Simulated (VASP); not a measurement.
Wanted: the native input for a VASP 6.6.1 run.

- Task: single point
- Functional: PBEsol
- Potentials or basis: VASP PAW PBE potentials, release 64 (Sb)
- Cutoff: 500 eV
- k mesh: 7 × 5 × 5
- Occupations: fermi-dirac, width 0.1 eV
- Spin: no spin polarisation
- Dipole correction: no
- Further INCAR settings: ALGO = Normal; EDIFF = 1e-06; NBANDS = 12

The structure of Sb lies in POSCAR:

```
Sb
1.0
    3.1014456505      0.0000000000      0.0000000000
    0.0000000000      4.3183391477      0.0000000000
   -0.0386538176      0.0000000000      4.3762816325
Sb
2
Direct
    0.9886110000      0.7500000000      0.7588340000
    0.0113890000      0.2500000000      0.2411660000
```

The input as run:

INCAR

```
PREC = Accurate
ENCUT = 500
EDIFF = 1E-6
ISMEAR = -1
SIGMA = 0.1
LREAL = False
LASPH = True
NELM = 120
ALGO = Normal
ISIF = 2
LWAVE = False
LCHARG = True
GGA = PS
LELF = True
LVHAR = True
NBANDS = 12
GGA_COMPAT = False
```

KPOINTS

```
regular mesh
0
Gamma
  7 5 5
```

Potentials or basis: VASP PAW PBE potentials, release 64 (Sb).

Launch:

```console
$ cat potpaw_PBE.64/Sb/POTCAR > POTCAR
$ mpirun -np 1 vasp_std > vasp.out
```

Results of the run:

```json
{
  "Pressure": "-1.0 GPa",
  "Largest force": "0.137 eV/Å",
  "Band gap on the k mesh": "zero (bands 5 and 6 overlap by 6.92 eV)"
}
```

Caveat: the PAW data sets were made with another functional, which shifts forces and pressure a little; spin-orbit coupling is left out, which moves the levels of the heavy elements.

Wall time 20 s on 1 thread of Intel Xeon 8481C (shared host), peak memory 0.17 GiB.
